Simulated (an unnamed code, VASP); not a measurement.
**Two plane-wave programs on BiO**

```
CELL_PARAMETERS angstrom
1.99990 1.15464 3.12233
-1.99990 1.15464 3.12233
0.00000 -2.30928 3.12233
ATOMIC_POSITIONS crystal
Bi 0.00727 0.00727 0.00727
O 0.26773 0.26773 0.26773
```

Alike in both runs: task single point; functional PBE; k mesh 5 × 5 × 5; occupations fermi-dirac, width 0.05 eV; no spin polarisation.

```csv
,VASP,unnamed code
version,VASP 6.6.1,unnamed code
potentials or method,"VASP PAW PBE potentials, release 64 (Bi_d, O)",unnamed-code PAW
plane-wave cutoff (eV),600,420
valence electrons in the cell,21,21
```

|  | VASP | unnamed code | unnamed code less VASP |
| --- | --- | --- | --- |
| gap on the k mesh at the Fermi level (eV) | none | none | - |
| pressure (GPa) | 0.3 | 0.4 | +0.04 |
| traceless stress, the component that is largest in VASP (GPa) | 0.45 | 0.46 | +0.016 |
| rms of the force components (eV/Å) | 0.010 | 0.009 | -0.0007 |

Atom by atom the forces differ by 0.001 eV/Å (rms over components). A gap of «none» marks a metal or a gap that the smearing closes. The functional is the same, so the differences come from potentials, cutoffs and numerics.

The k mesh is coarse, so the values compare programs but aren't converged. Spin-orbit coupling is off throughout.

How long it took:

- unnamed code: 0.93 s of wall time on 2 threads of an Arm Neoverse V1, started by `dft run input.yaml --threads 2 --pin off --max-ram 5632MiB --backend cpu --events-out ev --progress --plain --runs-dir out`.

Each run was timed once on a host shared with other jobs, which can slow it. A time includes anything else that the run computed. The unnamed code was a development build. These times show the scale of the cost.
